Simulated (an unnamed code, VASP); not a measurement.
## Na: VASP beside the unnamed code

POSCAR

```
Na
1.0
   -2.1673945124      2.1673945124      2.1673945124
    2.1673945124     -2.1673945124      2.1673945124
    2.1673945124      2.1673945124     -2.1673945124
Na
1
Direct
    0.0000000000      0.0000000000      0.0000000000
```

INCAR.step1

```
SYSTEM = Na
ALGO = Normal
EDIFF = 1E-4
ENCUT = 520
GGA = PE
ISMEAR = -1
LASPH = .True.
LCHARG = .False.
LREAL = .False.
LWAVE = .True.
NBANDS = 10
NELM = 80
PREC = Accurate
SIGMA = 0.1
```

INCAR.step2

```
SYSTEM = Na
ALGO = Normal
EDIFF = 1E-6
ENCUT = 520
ISIF = 2
ISMEAR = -1
ISTART = 1
LASPH = .True.
LCHARG = .True.
LELF = .True.
LMIXTAU = .True.
LREAL = .False.
LVHAR = .True.
LWAVE = .False.
METAGGA = R2SCAN
NBANDS = 10
NELM = 80
PREC = Accurate
SIGMA = 0.1
```

File KPOINTS:

```
k-points
0
Gamma
  17 17 17
  0 0 0
```

Input for the unnamed code:

```yaml
crystal:
  lattice:
    - [-2.1673945124, 2.1673945124, 2.1673945124]
    - [2.1673945124, -2.1673945124, 2.1673945124]
    - [2.1673945124, 2.1673945124, -2.1673945124]
  atoms:
    - { symbol: Na, position: [0.0, 0.0, 0.0] }
hamiltonian:
  xc: r2scan
  pseudopotentials:
    kind: paw
    paw:
      Na: "pseudopotentials/Na.paw"
basis:
  ecutwfc: 500
  fft_grid_basis: typed
kpoints:
  mp_grid: { grid: [17, 17, 17], shift: [0, 0, 0] }
magnetization:
  spin_polarized: false
scf:
  occupations: { method: fermi_dirac, width: 0.1 }
output:
  stress: true
```

Alike in both runs: task single point; functional r2SCAN; k mesh 17 × 17 × 17; occupations fermi-dirac, width 0.1 eV; no spin polarisation.

|  | VASP | unnamed code |
| --- | --- | --- |
| version | VASP 6.6.1 | unnamed code |
| potentials or method | VASP PAW PBE potentials, release 64 (Na_pv) | plane waves (500 eV) with PAW, scalar-relativistic |
| plane-wave cutoff (eV) | 520 | 500 |
| valence electrons in the cell | 7 | 9 |

The unnamed code gave:

| Quantity | Value |
| --- | --- |
| pressure (GPa) | -0.5 |

**Question.** Which values does VASP return?

**Answer.** Pressure (GPa): -0.6.

VASP's potentials were made for PBE, not for r2SCAN. VASP's potentials hold 7 valence electrons a cell and the unnamed code's 9, so a difference there can come from the potentials and not from the codes.
